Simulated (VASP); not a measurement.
# H3C2N in VASP: further runs

The runs below take H3C2N through single point, with PBE+D3(BJ).

Everything below comes from runs of VASP 6.6.1. Logs are shortened: lines on timing, memory, paths and dates and some standing lists are left out, and cuts for length are marked.

## Step 1: The cell of the first run

The cell holds a disordered packing, 36 atoms: a = 8.788 Å, b = 8.788 Å, c = 8.788 Å, α = 90.00°, β = 90.00°, γ = 90.00°.

## Step 2: Single point, PBE+D3(BJ)

INCAR

```
SYSTEM = H3C2N
PREC = Accurate
ENCUT = 520
EDIFF = 1E-6
ISMEAR = -1
SIGMA = 0.05
LREAL = Auto
LASPH = .True.
NELM = 120
ALGO = Normal
ISIF = 2
LWAVE = .False.
LCHARG = .True.
GGA = PE
IVDW = 12
LELF = .True.
LVHAR = .True.
NBANDS = 72
GGA_COMPAT = .False.
```

KPOINTS

```
Automatic mesh
0
Gamma
  1 1 1
  0 0 0
```

POSCAR

```
H3C2N
1.0
    8.7876200000      0.0000000000      0.0000000000
    0.0000000000      8.7876200000      0.0000000000
    0.0000000000      0.0000000000      8.7876200000
C N H
12 6 18
Direct
    0.5329770746      0.5155889763      0.7854914072
    0.5941768078      0.5090911988      0.9410625403
   -0.1358843464      0.1197252498      0.9060018526
   -0.2046970625      0.1157878925      1.0558262647
    0.9638787294      0.7336116036      0.4166315794
    0.8934159647      0.7776963501      0.5624617359
    0.4899847740      0.0750942804      0.5631786536
    0.3610192521      0.0923572025      0.6728215376
    0.2450037667      0.4417919755      0.2031494307
    0.2615270119      0.4535699086      0.3646379793
    0.9652784258      0.1828481432      0.4531033431
    0.8698942376      0.2829321250      0.5391789813
    0.6636950619      0.5087839483      1.0533682613
   -0.2434561349      0.1200097410      1.1822086071
    0.8209503825      0.8165578393      0.6683038183
    0.2561103006      0.0794185456      0.7530025195
    0.2819079569      0.4423609578      0.4959249490
    0.7924102317      0.3511986181      0.6292374955
    0.6197127322      0.4918510359      0.6941356135
    0.4583493597      0.4177354050      0.7702654416
    0.4740305111      0.6241621736      0.7606155023
   -0.1740061587      0.2266483985      0.8521306110
   -0.0073057324      0.1269854636      0.9291821904
   -0.1494602634      0.0209726866      0.8355846065
    0.9139903637      0.7976221093      0.3228633009
    1.0804859564      0.7592385652      0.3973203211
    0.9316515735      0.6112462760      0.3976617105
    0.4301505982      0.0592196750      0.4572341544
    0.5470878349      0.1858865085      0.5592412963
    0.5652497491     -0.0171036071      0.5975224236
    0.3603250937      0.4595556021      0.1524417305
    0.1929874073      0.3272330847      0.1911439047
    0.1565270232      0.5229857459      0.1692836058
    0.9433726083      0.1660290272      0.3334918897
    1.0847874624      0.2177153769      0.4728356483
    0.9599186128      0.0686078825      0.5072249369
```

Potentials or basis: VASP PAW PBE potentials, release 64 (C, N, H).

Command:

```
cat potpaw_PBE.64/C/POTCAR potpaw_PBE.64/N/POTCAR potpaw_PBE.64/H/POTCAR > POTCAR
mpirun -np 1 vasp_gam > vasp.out
```

OUTCAR:

```text
SYSTEM = H3C2N
   PREC = Accurate
   ENCUT = 520
   EDIFF = 1E-6
   ISMEAR = -1
   LREAL = Auto
   LASPH = .True.
   NELM = 120
   ISIF = 2
   GGA = PE
   IVDW = 12
 IVDW          = 12

 ion  position               nearest neighbor table
   1  0.533  0.516  0.785-  20 1.09  21 1.11  19 1.13   2 1.47
   2  0.594  0.509  0.941-  13 1.16   1 1.47
   3  0.864  0.120  0.906-  24 1.07  22 1.10  23 1.15   4 1.45
   4  0.795  0.116  0.056-  14 1.16   3 1.45
   5  0.964  0.734  0.417-  26 1.06  25 1.09  27 1.12   6 1.48
   6  0.893  0.778  0.562-  15 1.18   5 1.48
   7  0.490  0.075  0.563-  28 1.08  30 1.09  29 1.10   8 1.50
   8  0.361  0.092  0.673-  16 1.17   7 1.50
   9  0.245  0.442  0.203-  33 1.10  32 1.11  31 1.12  10 1.43
  10  0.262  0.454  0.365-  17 1.17   9 1.43
  11  0.965  0.183  0.453-  34 1.08  35 1.11  36 1.11  12 1.43
  12  0.870  0.283  0.539-  18 1.20  11 1.43
  13  0.664  0.509  0.053-   2 1.16
  14  0.757  0.120  0.182-   4 1.16
  15  0.821  0.817  0.668-   6 1.18
  16  0.256  0.079  0.753-   8 1.17
  17  0.282  0.442  0.496-  10 1.17
  18  0.792  0.351  0.629-  12 1.20
[... 16 lines left out ...]
  35  0.085  0.218  0.473-  11 1.11
  36  0.960  0.069  0.507-  11 1.11

  LATTYP: Found a simple cubic cell.
 ALAT       =     8.7876200000

  Lattice vectors:

 A1 = (   8.7876200000,   0.0000000000,   0.0000000000)
 A2 = (   0.0000000000,   8.7876200000,   0.0000000000)
 A3 = (   0.0000000000,   0.0000000000,   8.7876200000)

Analysis of symmetry for initial positions (statically):
=====================================================================
 Subroutine PRICEL returns:
 Original cell was already a primitive cell.

 Routine SETGRP: Setting up the symmetry group for a
 simple cubic supercell.

 Subroutine GETGRP returns: Found  1 space group operations
 (whereof  1 operations were pure point group operations)
 out of a pool of 48 trial point group operations.

The static configuration has the point symmetry C_1 .

Analysis of symmetry for dynamics (positions and initial velocities):
=====================================================================
 Subroutine PRICEL returns:
 Original cell was already a primitive cell.

 Routine SETGRP: Setting up the symmetry group for a
 simple cubic supercell.

 Subroutine GETGRP returns: Found  1 space group operations
 (whereof  1 operations were pure point group operations)
 out of a pool of 48 trial point group operations.

The dynamic configuration has the point symmetry C_1 .

 Subroutine INISYM returns: Found  1 space group operations
 (whereof  1 operations are pure point group operations),
 and found     1 'primitive' translations

----------------------------------------------------------------------------------------

                                     Primitive cell

  volume of cell :     678.5999

  direct lattice vectors                    reciprocal lattice vectors
     8.787620000  0.000000000  0.000000000     0.113796455  0.000000000  0.000000000
     0.000000000  8.787620000  0.000000000     0.000000000  0.113796455  0.000000000
     0.000000000  0.000000000  8.787620000     0.000000000  0.000000000  0.113796455

  length of vectors
     8.787620000  8.787620000  8.787620000     0.113796455  0.113796455  0.113796455

  position of ions in fractional coordinates (direct lattice)
     0.532977075  0.515588976  0.785491407
     0.594176808  0.509091199  0.941062540
     0.864115654  0.119725250  0.906001853
     0.795302937  0.115787893  0.055826265
     0.963878729  0.733611604  0.416631579
     0.893415965  0.777696350  0.562461736
[... 28 lines left out ...]
     0.084787462  0.217715377  0.472835648
     0.959918613  0.068607882  0.507224937

  ion indices of the primitive-cell ions
   primitive index   ion index
                 1           1
                 2           2
                 3           3
                 4           4
                 5           5
                 6           6
[... 28 lines left out ...]
                35          35
                36          36

----------------------------------------------------------------------------------------

 KPOINTS: Automatic mesh

Automatic generation of k-mesh.
 Grid dimensions read from file:
 generate k-points for:    1    1    1

 Generating k-lattice:

  Cartesian coordinates                     Fractional coordinates (reciprocal lattice)
     0.113796455  0.000000000  0.000000000     1.000000000  0.000000000  0.000000000
     0.000000000  0.113796455  0.000000000     0.000000000  1.000000000  0.000000000
     0.000000000  0.000000000  0.113796455     0.000000000  0.000000000  1.000000000

  Length of vectors
     0.113796455  0.113796455  0.113796455

  Shift w.r.t. Gamma in fractional coordinates (k-lattice)
     0.000000000  0.000000000  0.000000000

 Subroutine IBZKPT returns following result:
 ===========================================

 Found      1 irreducible k-points:

 Following reciprocal coordinates:
            Coordinates               Weight
  0.000000  0.000000  0.000000      1.000000
   k-points           NKPTS =      1   k-points in BZ     NKDIM =      1   number of bands    NBANDS=     72
   number of dos      NEDOS =    301   number of ions     NIONS =     36
   total plane-waves  NPLWV = 343000
   dimension x,y,z NGX =    70 NGY =   70 NGZ =   70
   dimension x,y,z NGXF=   140 NGYF=  140 NGZF=  140
   ions per type =              12   6  18
   NGX,Y,Z   is equivalent  to a cutoff of  13.24, 13.24, 13.24 a.u.
   NGXF,Y,Z  is equivalent  to a cutoff of  26.49, 26.49, 26.49 a.u.
 SYSTEM =  H3C2N
   PREC   = accura    normal or accurate (medium, high low for compatibility)
   ISTART =      0    job   : 0-new  1-cont  2-samecut
   ICHARG =      2    charge: 1-file 2-atom 10-const
   ISPIN  =      1    spin polarized calculation?
   LNONCOLLINEAR =      F non collinear calculations
   LSORBIT =      F    spin-orbit coupling
   LASPH  =      T    aspherical Exc in radial PAW
   ENCUT  =  520.0 eV  38.22 Ry    6.18 a.u.  16.34 16.34 16.34*2*pi/ulx,y,z
   NELM   =    120;   NELMIN=  2; NELMDL= -5     # of ELM steps
   EDIFF  = 0.1E-05   stopping-criterion for ELM
   LREAL  =      T    real-space projection
   EDIFFG = 0.1E-04   stopping-criterion for IOM
   NSW    =      0    number of steps for IOM
   IBRION =     -1    ionic relax: 0-MD 1-quasi-New 2-CG
   NFREE  =      0    steps in history (QN), initial steepest desc. (CG)
   ISIF   =      2    stress and relaxation
   ISYM   =      2    0-nonsym 1-usesym 2-fastsym
   POTIM  = 0.5000    time-step for ionic-motion
   TEBEG  =    0.0;   TEEND  =   0.0 temperature during run
   PSTRESS=    0.0 pullay stress
   NELECT =      96.0000    total number of electrons
   NUPDOWN=      -1.0000    fix difference up-down
   EMIN   =  10.00;   EMAX   =-10.00  energy-range for DOS
   EFERMI =   0.00;   METHOD = LEGACY
   ISMEAR =    -1;   SIGMA  =   0.05  broadening in eV -4-tet -1-fermi 0-gaus
   EFERMI_NEDOS =   21; number of points for ismear=-14 and -15
   IALGO  =     38    algorithm
   IMIX   =      4    mixing-type and parameters
     AMIX     =   0.40;   BMIX     =  1.00
     AMIX_MAG =   1.60;   BMIX_MAG =  1.00
  volume/ion in A,a.u.               =      18.85       127.21
  Fermi-wavevector in a.u.,A,eV,Ry     =   0.853023  1.611979  9.900251  0.727648
  Thomas-Fermi vector in A             =   1.969401
   LORBIT       =      0    0 simple, 1 ext, 2 COOP (PROOUT), +10 PAW based schemes
   GGA     = PE    functional components
   LHFCALC =     F    Hartree Fock is set to
   AEXX    =    0.0000 exact exchange contribution
   IVDW    =    12    specifies the selected vdW correction
   LEPSILON=     F    determine dielectric tensor
   LRPA    =     F    only Hartree local field effects (RPA)
 non-spin polarized calculation
  energy-cutoff  :      520.00
  volume of cell :      678.60
 maximum number of plane-waves:      9139
 NGX is ok and might be reduce to    70

 number of electron      95.9999999 magnetization

 Free energy of the ion-electron system (eV)
  ---------------------------------------------------
  ext. energy  EPLUGINS =         0.00000000
  ---------------------------------------------------
  free energy    TOTEN  =      -220.19021630 eV

  energy without entropy =     -220.19021630  energy(sigma->0) =     -220.19021630

 E-fermi :  -3.8757     XC(G=0):  -5.2436

 val. band max:       -5.1443217006   @ k =   0.0000   0.0000   0.0000
 cond. band min:       0.6179125999   @ k =   0.0000   0.0000   0.0000
 fundamental gap:      5.7622343005
 Fermi energy:        -3.8757303001

 k-point     1 :       0.0000    0.0000    0.0000
  band No.  band energies     occupation
      1     -20.4785      2.00000
      2     -20.4215      2.00000
      3     -20.1868      2.00000
      4     -20.1678      2.00000
      5     -20.1049      2.00000
      6     -19.9634      2.00000
[... 52 lines left out ...]
     59       2.2087      0.00000
     60       2.3292      0.00000
 [bands above 60 left out]

------------------------ aborting loop because EDIFF is reached ----------------------------------------

 Edisp (eV)   -1.28531

 E8    (eV) :    -0.3079

  FORCE on cell =-STRESS in cart. coord.  units (eV):
  Direction    XX          YY          ZZ          XY          YZ          ZX
  --------------------------------------------------------------------------------------
  -------------------------------------------------------------------------------------
  Total      -3.89741    -2.84598    -2.13829     1.71862    -1.26466     4.66576
  in kB      -9.20180    -6.71938    -5.04850     4.05767    -2.98588    11.01587
  external pressure =       -6.99 kB  Pullay stress =        0.00 kB

 VOLUME and BASIS-vectors are now :
 -----------------------------------------------------------------------------
  energy-cutoff  :      520.00
  volume of cell :      678.60
      direct lattice vectors                 reciprocal lattice vectors
     8.787620000  0.000000000  0.000000000     0.113796455  0.000000000  0.000000000
     0.000000000  8.787620000  0.000000000     0.000000000  0.113796455  0.000000000
     0.000000000  0.000000000  8.787620000     0.000000000  0.000000000  0.113796455

 POSITION                                       TOTAL-FORCE (eV/Angst)
 -----------------------------------------------------------------------------------
      4.68360      4.53080      6.90260         0.116968     -0.211620     -0.158593
      5.22140      4.47370      8.26970         0.321762      0.425020     -1.853243
      7.59352      1.05210      7.96160         1.578352      1.194627      1.130009
      6.98882      1.01750      0.49058         0.331319     -0.366837     -0.425578
      8.47020      6.44670      3.66120        -1.795947     -0.841192      0.192230
      7.85100      6.83410      4.94270        -0.349137      0.594209      0.080825
[... 28 lines left out ...]
      0.74508      1.91320      4.15510        -0.144988      0.108589     -0.137189
      8.43540      0.60290      4.45730        -0.209176      0.243454     -0.054718
 -----------------------------------------------------------------------------------
    total drift:                               -0.022241      0.002514     -0.009866

  FREE ENERGIE OF THE ION-ELECTRON SYSTEM (eV)
  ---------------------------------------------------
  free  energy   TOTEN  =      -221.4755262119 eV

  energy  without entropy=     -221.4755262119  energy(sigma->0) =     -221.47552621
```

Run time: 2.6 min. Hardware: 1 thread of Intel Xeon 8481C, shared host; peak memory 0.68 GiB.

What came out:

- Free energy: -221.4755 eV
- Pressure: -0.7 GPa
- Largest force: 4.184 eV/Å
- Band gap on the k mesh: 5.76 eV
- Dispersion energy per atom: -0.036 eV

Forces in eV/Å, atoms in the order of the input:
```
C    0.117 -0.212 -0.159
C    0.322  0.425 -1.853
C    1.578  1.195  1.130
C    0.331 -0.367 -0.426
C   -1.796 -0.841  0.192
C   -0.349  0.594  0.081
C   -1.423  1.284  1.303
C    0.763 -0.994 -0.317
C   -0.278 -0.130  0.173
C    0.602 -0.296  1.699
C    1.374 -0.707  0.959
C   -2.505  1.750  2.542
N    0.041 -0.097  0.938
N   -0.479 -0.154  0.354
N    0.856 -0.454 -0.993
N   -0.076  0.390  0.103
N   -0.186  0.317 -0.528
N    2.402 -1.779 -2.928
H   -0.108  0.504  1.051
H   -0.703  0.043  0.021
H    0.035 -0.408  0.219
H    0.201 -0.325 -0.220
H   -1.174  0.110 -0.462
H   -0.547 -0.654 -0.362
H   -0.801  0.228 -0.075
H    1.383 -0.207  0.703
H    0.580  0.637  0.023
H    0.244 -0.382 -0.851
H    0.369 -0.137 -0.150
H    0.120 -0.163 -0.085
H   -0.796 -0.245 -0.239
H    0.506  0.171 -0.683
H    0.249  0.182 -0.522
H   -0.498  0.370 -0.448
H   -0.145  0.109 -0.137
H   -0.209  0.243 -0.055
```

Stress tensor (GPa, compression positive):
```
-0.92  0.41  1.10
 0.41 -0.67 -0.30
 1.10 -0.30 -0.50
```

Caveat: the k points lie up to 0.72 Å⁻¹ apart; the atoms stand as in a frame of molecular dynamics.

## Step 3: Single point, PBE+D3(BJ)

INCAR

```
PREC = Accurate ; ENCUT = 520
EDIFF = 1E-6 ; ISMEAR = -1
SIGMA = 0.05 ; LREAL = Auto
LASPH = T ; NELM = 120
ALGO = Normal ; ISIF = 2
LWAVE = F ; LCHARG = F
GGA = PE ; IVDW = 12
NBANDS = 72 ; GGA_COMPAT = F
```

KPOINTS

```
Automatic mesh
0
Gamma
  1 1 1
```

POSCAR

```
H3C2N
1.0
    8.7876200000      0.0000000000      0.0000000000
    0.0000000000      8.7876200000      0.0000000000
    0.0000000000      0.0000000000      8.7876200000
C N H
12 6 18
Direct
    0.5751500406      0.5131537322      0.7967572562
    0.6278605584      0.4936490199      0.9531135848
   -0.1165275695      0.1082431876      0.8966819230
   -0.1964013009      0.1195545552      1.0529699737
    0.9583937403      0.7307325533      0.4182361094
    0.8545999941      0.7897929132      0.5373240991
    0.5101153668      0.0734442318      0.5574660716
    0.3767231628      0.0870542877      0.6512912484
    0.2220055032      0.4453765638      0.2345344928
    0.2671371771      0.4482214752      0.3953175035
    0.9799126498      0.1458415362      0.4669865106
    0.8922211020      0.2444689233      0.5618244758
    0.6693166068      0.4664630469      1.0777320822
   -0.2601159358      0.1324818324      1.1676426609
    0.7933888812      0.8400340479      0.6432117001
    0.2647246922      0.0972504501      0.7231650891
    0.3118250448      0.4365118200      0.5167838391
    0.8086831247      0.3251164707      0.6256301479
    0.6218521056      0.6095393292      0.7311763595
    0.5778128777      0.4069930197      0.7384934715
    0.4557206616      0.5556111894      0.8119035643
   -0.1440435522      0.2076443906      0.8323186483
    0.0144749090      0.1183710720      0.9130458531
   -0.1371816260      0.0088761235      0.8335931686
    0.9738131599      0.8139177616      0.3274492980
    1.0654762040      0.7130030657      0.4742125854
    0.9089833197      0.6203613720      0.3726720090
    0.4692169211      0.0441644040      0.4469355753
    0.5824899119      0.1729819906      0.5471333535
    0.5892835603     -0.0155104568      0.5936419645
    0.3197338984      0.4651543876      0.1498585510
    0.1762593285      0.3341632888      0.2160767079
    0.1292841520      0.5240440529      0.2093740967
    0.9125110098      0.0864397869      0.3858837774
    1.0465746129      0.2263411481      0.3956930318
    1.0493284871      0.0695637727      0.5356626709
```

Potentials or basis: VASP PAW PBE potentials, release 64 (C, N, H).

Command:

```
cat potpaw_PBE.64/C/POTCAR potpaw_PBE.64/N/POTCAR potpaw_PBE.64/H/POTCAR > POTCAR
mpirun -np 1 vasp_gam > vasp.out
```

Run time: 4.2 min. Hardware: 1 thread of Intel Xeon (Emerald Rapids), shared host; peak memory 0.66 GiB.

Results (log left out):

```
Free energy                : -221.3566 eV
Pressure                   : 0.1 GPa
Largest force              : 4.235 eV/Å
Band gap on the k mesh     : 5.76 eV
Dispersion energy per atom : -0.037 eV
```

Forces on the atoms (eV/Å):
```
C   -1.527  1.737  1.256
C    0.928 -0.239  0.641
C    1.748  1.406  3.593
C    1.381 -0.550 -3.018
C   -1.864 -0.599  0.217
C    1.121 -0.260 -0.694
C    0.345 -0.245  0.281
C   -0.588  0.324  0.892
C    1.034  0.679 -0.289
C   -0.514  0.284 -3.428
C    1.107  1.042 -0.064
C   -0.957  0.123 -0.274
N   -0.469  0.560 -1.119
N   -0.280 -0.129  0.862
N   -0.450 -0.001  0.113
N    0.629 -0.164 -0.396
N    0.806 -0.034  2.793
N    0.289  0.178  0.003
H    0.688 -0.461  0.276
H   -0.012 -0.625 -0.642
H    0.183 -0.638 -0.290
H   -0.511  0.630 -0.322
H   -1.595 -0.275  0.014
H   -0.654 -1.441 -0.523
H   -0.165  0.075 -0.224
H    0.791 -0.376  0.267
H    0.538  0.919  0.268
H   -0.109 -0.237 -1.194
H   -0.243  0.676  0.124
H   -0.199 -0.340  0.297
H   -0.881 -0.182  1.204
H   -0.284 -0.990 -0.467
H   -0.031  0.296  0.037
H   -1.032 -0.603 -0.512
H    0.369 -0.548  0.330
H    0.409  0.010 -0.012
```

Stress tensor (GPa, compression positive):
```
-0.51 -0.12  0.95
-0.12  0.90  0.34
 0.95  0.34 -0.01
```

Levels at points of the mesh, in eV from the valence-band top:
| k point | band 46 | band 47 | band 48 | band 49 | band 50 | band 51 |
| --- | --- | --- | --- | --- | --- | --- |
| (0.00, 0.00, 0.00) | -0.28 | -0.04 | 0.00 | 5.76 | 6.29 | 6.37 |

Caveat: the k points lie up to 0.72 Å⁻¹ apart; the atoms stand as in a frame of molecular dynamics.
